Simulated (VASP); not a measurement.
Zr6AlCo2: single point with PBE

Crystal: Zr6AlCo2.

```xyz
9
Lattice="7.1887 0.0000 0.0000 -3.5943 6.2256 0.0000 0.0000 0.0000 3.3629" Properties=species:S:1:pos:R:3 pbc="T T T"
Co   -0.0004    4.1506    1.6815
Co    3.5947    2.0750    1.6815
Zr    4.2852    0.0000    0.0000
Zr    1.4518    2.5145    0.0000
Zr   -2.1426    3.7111    0.0000
Zr    1.7454    0.0000    1.6815
Zr    2.7216    4.7140    1.6815
Zr   -0.8727    1.5116    1.6815
Al    0.0000    0.0000    0.0000
```

```json
{
  "Program": "VASP 6.6.1",
  "Task": "single point",
  "Functional": "PBE",
  "Potentials or basis": "VASP PAW PBE potentials, release 64 (Co, Zr_sv, Al)",
  "Cutoff": "520 eV",
  "k mesh": "6 × 6 × 10",
  "Occupations": "fermi-dirac, width 0.1 eV",
  "Spin": "no spin polarisation"
}
```

```yaml
Pressure: 25.6 GPa
Largest_force: 4.355 eV/Å
Band_gap_on_the_k_mesh: zero (an odd number of electrons rules out a gap without spin polarisation)
```

Forces in eV/Å, atoms in the order of the input:
```
Co   0.002 -0.001  0.000
Co  -0.002  0.001  0.000
Zr  -1.161  0.000  0.000
Zr   0.581  1.006  0.000
Zr   0.580 -1.005  0.000
Zr   4.355  0.001  0.000
Zr  -2.178 -3.772  0.000
Zr  -2.177  3.772  0.000
Al   0.000  0.000  0.000
```

Stress tensor (GPa, compression positive):
```
22.68  0.00  0.00
 0.00 22.68  0.00
 0.00  0.00 31.54
```

Levels at points of the mesh, in eV from the Fermi level:
```csv
k point,band 44,band 45,band 46,band 47,band 48,band 49,band 50,band 51
"(0.00, 0.00, 0.00)",-0.97,-0.97,0.48,0.53,0.56,0.56,0.67,0.67
"(0.50, 0.00, 0.00)",-0.42,-0.12,0.07,0.17,0.53,0.54,0.55,1.55
"(0.50, 0.50, 0.00)",-0.42,-0.12,0.07,0.17,0.53,0.54,0.55,1.55
"(0.00, 0.00, 0.50)",-0.29,-0.23,-0.23,-0.04,0.51,0.51,0.56,0.83
"(0.50, 0.00, 0.50)",-0.40,-0.30,-0.21,-0.12,0.28,0.45,0.60,0.80
"(0.50, 0.50, 0.50)",-0.40,-0.30,-0.21,-0.12,0.28,0.45,0.60,0.80
```

It took 22 min on 1 thread of Oxide Virtual Turin-like Processor, with other jobs on the host, peak memory 0.61 GiB.

Caveat: the stress differs along the axes, from 23 to 32 GPa; the run has no spin polarisation; forces of over 1 eV/Å act on the atoms, so gaps and moduli don't describe the material at rest. Spin polarisation is off, so any magnetic state and its effect on volume and gap are missing.
